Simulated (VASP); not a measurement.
Wanted: the native input for a VASP 6.6.1 run.

```
Task                   : single point
Functional             : PBE
Potentials or basis    : VASP PAW PBE potentials, release 64 (Os, Se)
Cutoff                 : 520 eV
k mesh                 : 10 × 10 × 10
Occupations            : gaussian, width 0.05 eV
Spin                   : collinear spin
Starting moments       : [0.05, 0.0] μB
Dipole correction      : no
Further INCAR settings : ALGO = Normal; EDIFF = 1e-06; NBANDS = 18
```

The structure of OsSe lies in POSCAR:

```
OsSe
1.0
    0.0000000000      2.7959617829      2.7959617829
    2.7546421506      0.0413196323      2.7546421506
    2.7546421506      2.7546421506      0.0413196323
Os Se
1 1
Direct
    0.0000000000      0.0000000000      0.0000000000
    0.2500000000      0.2500000000      0.2500000000
```

One way to write it, as run:

INCAR

```
ALGO     = Normal         # electronic algorithm
EDIFF    = 1E-6           # SCF threshold, eV
ENCUT    = 520            # plane-wave cutoff, eV
GGA      = PE             # functional
ISIF     = 2              # what is computed and relaxed
ISMEAR   = 0              # smearing method
ISPIN    = 2              # spin polarisation
LASPH    = T              # aspherical terms in the spheres
LCHARG   = F              # write CHGCAR
LMAXMIX  = 4              # l up to which the mixer works
LORBIT   = 11             # projections on sites
LREAL    = F              # projectors in reciprocal space
LWAVE    = F              # write WAVECAR
MAGMOM   = 0.05 0         # initial moments
NBANDS   = 18             # bands
NELM     = 150            # most SCF steps
PREC     = Accurate       # precision mode
SIGMA    = 0.05           # smearing width, eV
```

KPOINTS

```
k-points
0
Gamma
  10 10 10
```

Potentials or basis: VASP PAW PBE potentials, release 64 (Os, Se).

The run is started by

```bash
$ cat potpaw_PBE.64/Os/POTCAR potpaw_PBE.64/Se/POTCAR > POTCAR
$ mpirun -np 1 vasp_std > vasp.out
```

It gave:

```json
{
  "Pressure": "0.9 GPa",
  "Largest force": "0.464 eV/Å",
  "Band gap on the k mesh": "zero (filled and empty bands overlap)",
  "Net moment": "0.00 μB per cell",
  "Valence electrons inside the program's atomic spheres": "Os 7.29; Se 3.93"
}
```

Caveat: spin-orbit coupling is left out, which moves the levels of the heavy elements.

It took 2.6 min on 1 thread of AMD EPYC 7R13 Processor (Zen 3), on a shared host, peak memory 0.31 GiB.
